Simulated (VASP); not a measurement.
A run of VASP 6.6.1:

Contents of INCAR:

```
PREC     = Accurate       # precision mode
ENCUT    = 600            # plane-wave cutoff, eV
EDIFF    = 1E-6           # SCF threshold, eV
ISMEAR   = -1             # smearing method
SIGMA    = 0.04           # smearing width, eV
LREAL    = False          # projectors in reciprocal space
LASPH    = True           # aspherical terms in the spheres
NELM     = 120            # most SCF steps
ALGO     = Normal         # electronic algorithm
ISIF     = 2              # what is computed and relaxed
LWAVE    = False          # write WAVECAR
LCHARG   = False          # write CHGCAR
GGA      = PE             # functional
NBANDS   = 16             # bands
GGA_COMPAT= False
```

KPOINTS

```
Automatic mesh
0
Gamma
  5 5 5
```

The input POSCAR:

```
NbC
1.0
    0.0000000000      2.2345500000      2.2345500000
    2.2345500000      0.0000000000      2.2345500000
    2.2345500000      2.2345500000      0.0000000000
Nb C
1 1
Direct
    0.0000000000      0.0000000000      0.0000000000
    0.5000000000      0.5000000000      0.5000000000
```

Potentials or basis: VASP PAW PBE potentials, release 64 (Nb_sv, C).

Launch:

```console
$ cat potpaw_PBE.64/Nb_sv/POTCAR potpaw_PBE.64/C/POTCAR > POTCAR
$ mpirun -np 1 vasp_std > vasp.out
```

Hardware: 1 thread of Intel(R) Xeon(R) 6975P-C (Granite Rapids), with other jobs on the host.

Question: How long does it take, and how much memory?

Answer: It took 4.2 s on 1 thread of Intel(R) Xeon(R) 6975P-C (Granite Rapids) (shared host), peak memory 0.15 GiB. Counts: scf iterations 14, k points 10.
